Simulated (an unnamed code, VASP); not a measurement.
**One calculation of VN, two programs**

File INCAR:

```
SYSTEM = VN
PREC = Accurate ; ENCUT = 1330
EDIFF = 1E-6 ; ISMEAR = 0
SIGMA = 0.05 ; LREAL = .FALSE.
LASPH = .TRUE. ; NELM = 200
ALGO = Normal ; ISIF = 2
LWAVE = .FALSE. ; LCHARG = .FALSE.
ISPIN = 2 ; MAGMOM = 0.05 0
LORBIT = 11 ; LMAXMIX = 4
GGA = RP ; IVDW = 13
NBANDS = 20 ; GGA_COMPAT = .FALSE.
```

File KPOINTS:

```
regular mesh
0
G
  10 10 10
  0 0 0
```

The input POSCAR:

```
VN
1.0
    0.0000000000      2.0146457733      2.0146457733
    2.0146457733      0.0000000000      2.0146457733
    2.0146457733      2.0146457733      0.0000000000
V N
1 1
Direct
    0.0000000000      0.0000000000      0.0000000000
    0.5000000000      0.5000000000      0.5000000000
```

Input for the unnamed code:

```yaml
crystal:
  lattice:
    - [0.0, 2.0146457733, 2.0146457733]
    - [2.0146457733, 0.0, 2.0146457733]
    - [2.0146457733, 2.0146457733, 0.0]
  atoms:
    - { symbol: V, position: [0.0, 0.0, 0.0], spin: 0.05 }
    - { symbol: "N", position: [0.5, 0.5, 0.5] }
basis:
  ecutwfc: 420
  ecutrho_ratio: 4
kpoints:
  mp_grid: { grid: [10, 10, 10] }
hamiltonian:
  xc: rpbe
  dispersion: d4
scf:
  occupations: { method: gaussian, width: 0.05 }
output:
  forces: true
  stress: true
  eigenvalues: true
  populations: true
magnetization:
  spin_polarized: true
```

Alike in both runs: task single point; functional RPBE; dispersion D4; k mesh 10 × 10 × 10; occupations gaussian, width 0.05 eV; collinear spin.

```csv
,VASP,unnamed code
version,VASP 6.6.1,unnamed code
potentials or method,"VASP PAW PBE potentials, release 64 (V_sv, N_h)","scalar-relativistic, plane waves, PAW"
plane-wave cutoff (eV),1330,420
valence electrons in the cell,18,18
```

```tsv
	VASP	unnamed code	unnamed code less VASP
gap on the k mesh at the Fermi level (eV)	none	none	-
pressure (GPa)	8.0	7.0	-1.00
net moment per atom (μB)	0.00	0.00	-0.001
```

VASP's potentials were made for PBE, not for RPBE. A gap of «none» marks a metal or a gap that the smearing closes. The unnamed code's warnings: seeded moment not kept.

Cost of the runs:

- unnamed code: 2.5 s of wall time on 4 threads of an Arm Neoverse V1, started by `dft run input.yaml --threads 4 --pin off --max-ram 8192MiB --backend cpu --events-out ev --progress --plain --runs-dir out`.

Each time is that of a single run on a host shared with other jobs, which can slow it. A run may also have computed things that aren't shown. The unnamed code was a development build.
